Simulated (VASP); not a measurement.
# Ti (P6_3/mmc) in VASP: notebook

Ti is run at these levels: r2SCAN; tasks: relaxation of shape and atoms at fixed volume.

All numbers are computed with VASP 6.6.1; they aren't measurements. Logs are shortened: lines on timing, memory, paths and dates and some standing lists are left out, and cuts for length are marked.

## 1. The cell of the first run

Symmetry: P6_3/mmc, No. 194, hexagonal system. The conventional cell has a = 2.932 Å, b = 2.932 Å, c = 4.638 Å, α = 90.00°, β = 90.00°, γ = 120.00°. Within 3.8 Å of Ti (site symmetry -6m2) lie 12 Ti at 2.87 to 2.93 Å.

## 2. Relaxation of shape and atoms at fixed volume, r2SCAN (17.27 Å³/atom)

Input file POSCAR:

```
Ti
1.0
    2.9324257003      0.0000000000      0.0000000000
   -1.4662128502      2.5395551512      0.0000000000
    0.0000000000      0.0000000000      4.6378469854
Ti
2
Direct
    0.3333333333      0.6666666667      0.7500000000
    0.6666666667      0.3333333333      0.2500000000
```

Input file INCAR.step1:

```
SYSTEM = Ti
ALGO = Normal
EDIFF = 1E-4
ENCUT = 600
GGA = PE
ISMEAR = 0
LASPH = .True.
LCHARG = .False.
LREAL = .False.
LWAVE = .True.
NELM = 60
PREC = Accurate
SIGMA = 0.05
```

Input file INCAR.step2:

```
SYSTEM = Ti
ALGO = Normal
EDIFF = 1E-6
EDIFFG = -0.01
ENCUT = 600
IBRION = 2
ISIF = 4
ISMEAR = 0
ISTART = 1
LASPH = .True.
LCHARG = .False.
LMIXTAU = .True.
LREAL = .False.
LWAVE = .False.
METAGGA = R2SCAN
NELM = 60
NSW = 60
PREC = Accurate
SIGMA = 0.05
```

Input file KPOINTS:

```
k-points
0
Gamma
  16 16 10
  0 0 0
```

Potentials or basis: VASP PAW PBE potentials, release 64 (Ti_sv).

The run is started by

```bash
$ cat potpaw_PBE.64/Ti_sv/POTCAR > POTCAR
$ cp INCAR.step1 INCAR
$ mpirun -np 1 vasp_std > vasp.out
$ cp INCAR.step2 INCAR
$ mpirun -np 1 vasp_std > vasp.out
```

OUTCAR:

```text
SYSTEM = Ti
   EDIFF = 1E-6
   EDIFFG = -0.01
   ENCUT = 600
   IBRION = 2
   ISIF = 4
   ISMEAR = 0
   ISTART = 1
   LASPH = .True.
   LREAL = .False.
   METAGGA = R2SCAN
   NELM = 60
   NSW = 60
   PREC = Accurate

 ion  position               nearest neighbor table
   1  0.333  0.667  0.750-   2 2.87   2 2.87   2 2.87   2 2.87   2 2.87   2 2.87
   2  0.667  0.333  0.250-   1 2.87   1 2.87   1 2.87   1 2.87   1 2.87   1 2.87

  LATTYP: Found a hexagonal cell.
 ALAT       =     2.9324257003
 C/A-ratio  =     1.5815735706

  Lattice vectors:

 A1 = (   2.9324257003,   0.0000000000,   0.0000000000)
 A2 = (  -1.4662128502,   2.5395551512,   0.0000000000)
 A3 = (   0.0000000000,   0.0000000000,   4.6378469854)

Analysis of symmetry for initial positions (statically):
=====================================================================
 Subroutine PRICEL returns:
 Original cell was already a primitive cell.

 Routine SETGRP: Setting up the symmetry group for a
 hexagonal supercell.

 Subroutine GETGRP returns: Found 24 space group operations
 (whereof 12 operations were pure point group operations)
 out of a pool of 24 trial point group operations.

The static configuration has the point symmetry D_3d.
 The point group associated with its full space group is D_6h.

Analysis of symmetry for dynamics (positions and initial velocities):
=====================================================================
 Subroutine PRICEL returns:
 Original cell was already a primitive cell.

 Routine SETGRP: Setting up the symmetry group for a
 hexagonal supercell.

 Subroutine GETGRP returns: Found 24 space group operations
 (whereof 12 operations were pure point group operations)
 out of a pool of 24 trial point group operations.

The dynamic configuration has the point symmetry D_3d.
 The point group associated with its full space group is D_6h.

 Subroutine INISYM returns: Found 24 space group operations
 (whereof 12 operations are pure point group operations),
 and found     1 'primitive' translations

----------------------------------------------------------------------------------------

                                     Primitive cell

  volume of cell :      34.5383

  direct lattice vectors                    reciprocal lattice vectors
     2.932425700  0.000000000  0.000000000     0.341014608  0.196884876  0.000000000
    -1.466212850  2.539555151  0.000000000     0.000000000  0.393769751  0.000000000
[... 87 lines left out ...]
   EDIFFG = -.1E-01   stopping-criterion for IOM
   NSW    =     60    number of steps for IOM
   IBRION =      2    ionic relax: 0-MD 1-quasi-New 2-CG
   NFREE  =      1    steps in history (QN), initial steepest desc. (CG)
   ISIF   =      4    stress and relaxation
   ISYM   =      2    0-nonsym 1-usesym 2-fastsym
   POTIM  = 0.5000    time-step for ionic-motion
   TEBEG  =    0.0;   TEEND  =   0.0 temperature during run
   PSTRESS=    0.0 pullay stress
   NELECT =      24.0000    total number of electrons
   NUPDOWN=      -1.0000    fix difference up-down
   EMIN   =  10.00;   EMAX   =-10.00  energy-range for DOS
   EFERMI =   0.00;   METHOD = LEGACY
   ISMEAR =     0;   SIGMA  =   0.05  broadening in eV -4-tet -1-fermi 0-gaus
   EFERMI_NEDOS =   21; number of points for ismear=-14 and -15
   IALGO  =     38    algorithm
   IMIX   =      4    mixing-type and parameters
     AMIX     =   0.40;   BMIX     =  1.00
     AMIX_MAG =   1.60;   BMIX_MAG =  1.00
  volume/ion in A,a.u.               =      17.27       116.54
  Fermi-wavevector in a.u.,A,eV,Ry     =   1.450034  2.740167 28.607595  2.102599
  Thomas-Fermi vector in A             =   2.567692
   LORBIT       =      0    0 simple, 1 ext, 2 COOP (PROOUT), +10 PAW based schemes
   METAGGA = R2SCAN    functional components
   LHFCALC =     F    Hartree Fock is set to
   AEXX    =    0.0000 exact exchange contribution
   IVDW    =     0    specifies the selected vdW correction
   LEPSILON=     F    determine dielectric tensor
   LRPA    =     F    only Hartree local field effects (RPA)
 conjugate gradient relaxation of ions
 non-spin polarized calculation
 Gauss-broadening in eV      SIGMA  =   0.05
  energy-cutoff  :      600.00
  volume of cell :       34.54
 maximum number of plane-waves:      1182
 NGX is ok and might be reduce to    24

 number of electron      23.9999993 magnetization

 Free energy of the ion-electron system (eV)
  ---------------------------------------------------
  ext. energy  EPLUGINS =         0.00000000
  ---------------------------------------------------
  free energy    TOTEN  =       -25.90122562 eV

  energy without entropy =      -25.89888107  energy(sigma->0) =      -25.90005335

 E-fermi :   8.4605     XC(G=0): -12.4265

 val. band max:        8.4544360535   @ k =   0.0625   0.0000   0.5000
 cond. band min:       8.4676040115   @ k =   0.1250   0.0625   0.0000
 fundamental gap:      0.0131679580
 Fermi energy:         8.4605388005

 k-point     1 :       0.0000    0.0000    0.0000
  band No.  band energies     occupation
      1     -50.7742      2.00000
      2     -50.6265      2.00000
      3     -26.3425      2.00000
      4     -25.6635      2.00000
      5     -25.6635      2.00000
      6     -25.5902      2.00000
[... 433 lines left out ...]
      3     -26.0751      2.00000
      4     -26.0307      2.00000
      5     -25.9803      2.00000
      6     -25.8107      2.00000
[... 8 lines left out ...]
     15       9.5003      0.00000
     16      10.9107      0.00000

 [... further k-points ...]

------------------------ aborting loop because EDIFF is reached ----------------------------------------

  FORCE on cell =-STRESS in cart. coord.  units (eV):
  Direction    XX          YY          ZZ          XY          YZ          ZX
  --------------------------------------------------------------------------------------
  -------------------------------------------------------------------------------------
  Total        0.1503550      0.1503550      0.1625342     -0.0000000     -0.0000000      0.0000000
  in kB        6.9747280      6.9747280      7.5397028     -0.0000000     -0.0000000      0.0000000
  external PRESSURE =       7.1630529 kB  Pullay stress =       0.0000000 kB

 VOLUME and BASIS-vectors are now :
 -----------------------------------------------------------------------------
  energy-cutoff  :      600.00
  volume of cell :       34.54
      direct lattice vectors                 reciprocal lattice vectors
     2.932425700  0.000000000  0.000000000     0.341014608  0.196884876  0.000000000
    -1.466212850  2.539555151  0.000000000     0.000000000  0.393769751  0.000000000
     0.000000000  0.000000000  4.637846985     0.000000000  0.000000000  0.215617290

 POSITION                                       TOTAL-FORCE (eV/Angst)
 -----------------------------------------------------------------------------------
     -0.00000      1.69304      3.47839         0.000000     -0.000000      0.000000
      1.46621      0.84652      1.15946        -0.000000      0.000000      0.000000
 -----------------------------------------------------------------------------------
    total drift:                               -0.000000      0.000000     -0.000000

  FREE ENERGIE OF THE ION-ELECTRON SYSTEM (eV)
  ---------------------------------------------------
  free  energy   TOTEN  =       -25.9012256223 eV

  energy  without entropy=      -25.8988810708  energy(sigma->0) =      -25.90005335

 reached required accuracy - stopping structural energy minimisation
```

OUTCAR.step1:

```text
SYSTEM = Ti
   EDIFF = 1E-4
   ENCUT = 600
   GGA = PE
   ISMEAR = 0
   LASPH = .True.
   LREAL = .False.
[... 680 lines left out ...]
     -0.00000      1.69304      3.47839        -0.000000      0.000000      0.000000
      1.46621      0.84652      1.15946         0.000000     -0.000000      0.000000
 -----------------------------------------------------------------------------------
    total drift:                               -0.000000      0.000000     -0.000000

  FREE ENERGIE OF THE ION-ELECTRON SYSTEM (eV)
  ---------------------------------------------------
  free  energy   TOTEN  =       -15.6722027159 eV

  energy  without entropy=      -15.6693477994  energy(sigma->0) =      -15.67077526
```

It took 2.7 min on 1 thread of Intel Xeon 6975P-C (Granite Rapids), shared host; peak memory 0.24 GiB.

Results:

| Item | Value |
| --- | --- |
| Free energy | -25.9012 eV |
| Pressure after relaxing | 0.7 GPa |
| Band gap on the k mesh | zero (bands 12 and 13 overlap by 1.22 eV) |

Final structure:
```xyz
2
Lattice="2.9324 0.0000 0.0000 -1.4662 2.5396 0.0000 0.0000 0.0000 4.6378" Properties=species:S:1:pos:R:3 pbc="T T T"
Ti    0.0000    1.6930    3.4784
Ti    1.4662    0.8465    1.1595
```

Levels at points of the mesh, in eV from the Fermi level:
| k point | band 9 | band 10 | band 11 | band 12 | band 13 | band 14 | band 15 | band 16 |
| --- | --- | --- | --- | --- | --- | --- | --- | --- |
| (0.00, 0.00, 0.00) | -6.63 | -2.88 | 0.59 | 0.86 | 0.86 | 0.98 | 1.40 | 1.40 |
| (0.50, 0.00, 0.00) | -2.53 | -2.30 | -1.96 | -0.84 | 0.61 | 0.70 | 1.27 | 3.56 |
| (0.00, 0.00, 0.50) | -4.68 | -4.68 | 0.07 | 0.07 | 0.78 | 0.78 | 0.78 | 0.78 |
| (0.50, 0.00, 0.50) | -2.70 | -2.70 | -0.88 | -0.88 | 1.25 | 1.25 | 1.91 | 1.91 |

Caveat: the PAW data sets were made with another functional, which shifts forces and pressure a little.

## 3. Relaxation of shape and atoms at fixed volume, r2SCAN (17.32 Å³/atom)

This run uses another cell than the first one, of 17.32 Å³/atom.

Input file POSCAR:

```
Ti
1.0
    2.9350459767      0.0000000000      0.0000000000
   -1.4675229884      2.5418243771      0.0000000000
    0.0000000000      0.0000000000      4.6419911453
Ti
2
Direct
    0.3333333333      0.6666666667      0.7500000000
    0.6666666667      0.3333333333      0.2500000000
```

Input file INCAR.step1:

```
PREC = Accurate ; ENCUT = 600
ISMEAR = 0 ; SIGMA = 0.05
LREAL = F ; LASPH = T
NELM = 80 ; GGA = PE
ALGO = Normal ; EDIFF = 1E-4
LWAVE = T ; LCHARG = F
```

Input file INCAR.step2:

```
PREC = Accurate ; ENCUT = 600
EDIFF = 1E-7 ; ISMEAR = 0
SIGMA = 0.05 ; LREAL = F
LASPH = T ; NELM = 80
ALGO = Normal ; ISIF = 4
LWAVE = F ; LCHARG = F
METAGGA = R2SCAN ; LMIXTAU = T
IBRION = 2 ; NSW = 60
EDIFFG = -0.01 ; ISTART = 1
```

Input file KPOINTS:

```
regular mesh
0
Gamma
  16 16 10
```

Potentials or basis: VASP PAW PBE potentials, release 64 (Ti_sv).

The run is started by

```bash
$ cat potpaw_PBE.64/Ti_sv/POTCAR > POTCAR
$ cp INCAR.step1 INCAR
$ mpirun -np 1 vasp_std > vasp.out
$ cp INCAR.step2 INCAR
$ mpirun -np 1 vasp_std > vasp.out
```

Run time: 2.7 min. Hardware: 1 thread of Intel Xeon 6975P-C (Granite Rapids), shared host; peak memory 0.24 GiB.

Results (log left out):

| Quantity | Value |
| --- | --- |
| Free energy | -25.9016 eV |
| Pressure after relaxing | 0.4 GPa |
| Band gap on the k mesh | zero (bands 12 and 13 overlap by 1.22 eV) |

Final structure:
```
CELL_PARAMETERS angstrom
2.93505 0.00000 0.00000
-1.46752 2.54182 0.00000
0.00000 0.00000 4.64199
ATOMIC_POSITIONS crystal
Ti 0.33333 0.66667 0.75000
Ti 0.66667 0.33333 0.25000
```

Levels at points of the mesh, in eV from the Fermi level:
```csv
k point,band 10,band 11,band 12,band 13,band 14,band 15
"(0.00, 0.00, 0.00)",-2.87,0.58,0.86,0.86,0.98,1.40
"(0.50, 0.00, 0.00)",-2.30,-1.95,-0.85,0.61,0.70,1.27
"(0.00, 0.00, 0.50)",-4.68,0.07,0.07,0.77,0.77,0.77
"(0.50, 0.00, 0.50)",-2.69,-0.88,-0.88,1.25,1.25,1.91
```

Caveat: the PAW data sets were made with another functional, which shifts forces and pressure a little.
